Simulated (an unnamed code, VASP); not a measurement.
## Two plane-wave programs on SiC

```xyz
8
Lattice="2.6300 0.0000 0.0000 -1.3150 2.6795 0.0000 0.0000 0.0000 10.3652" Properties=species:S:1:pos:R:3 pbc="T T T"
Si    1.3150    0.8932    9.7209
Si    0.0000    1.7864    4.5383
Si    0.0000    0.0000    7.1302
Si    0.0000    0.0000    1.9476
C     1.3150    0.8932    7.7719
C     0.0000    1.7864    2.5893
C     0.0000    0.0000    5.1872
C     0.0000    0.0000    0.0046
```

Change from the starting cell: normal strain along x -0.1500, normal strain along z +0.0233.

Alike in both runs: task single point; functional PBE; k mesh 12 × 12 × 4; occupations gaussian, width 0.05 eV; no spin polarisation.

|  | VASP | unnamed code |
| --- | --- | --- |
| version | VASP 6.6.1 | unnamed code |
| potentials or method | VASP PAW PBE potentials, release 64 (Si, C) | scalar-relativistic, plane waves, PAW |
| plane-wave cutoff (eV) | 600 | 520 |
| valence electrons in the cell | 32 | 32 |

```tsv
	VASP	unnamed code	unnamed code less VASP
gap on the k mesh at the Fermi level (eV)	0.17	0.19	+0.014
least direct gap on the mesh (eV)	0.98	1.00	+0.020
pressure (GPa)	47.6	48.0	+0.35
traceless stress, the component that is largest in VASP (GPa)	82.66	82.40	-0.259
rms of the force components (eV/Å)	1.701	1.704	+0.0029
```

Atom by atom the forces differ by 0.003 eV/Å (rms over components). Both programs put the cell under a high pressure, so it lies far from rest at this level.

Time and hardware:

|  | VASP | unnamed code |
| --- | --- | --- |
| wall time | not given | 9.7 s |
| run on | 1 core | 2 threads |
| processor | virtual AMD Turin | Intel Xeon Platinum 8488C (Sapphire Rapids) |
| launch command | `mpirun -np 1 vasp_std > vasp.out` | `dft run input.yaml --threads 2 --pin off --max-ram 4096MiB --backend cpu --events-out ev --progress --plain --runs-dir out` |

Each time is that of a single run on a shared host, so it is rough. A time includes anything else that the run computed. The unnamed code was a development build. These times show the scale of the cost.
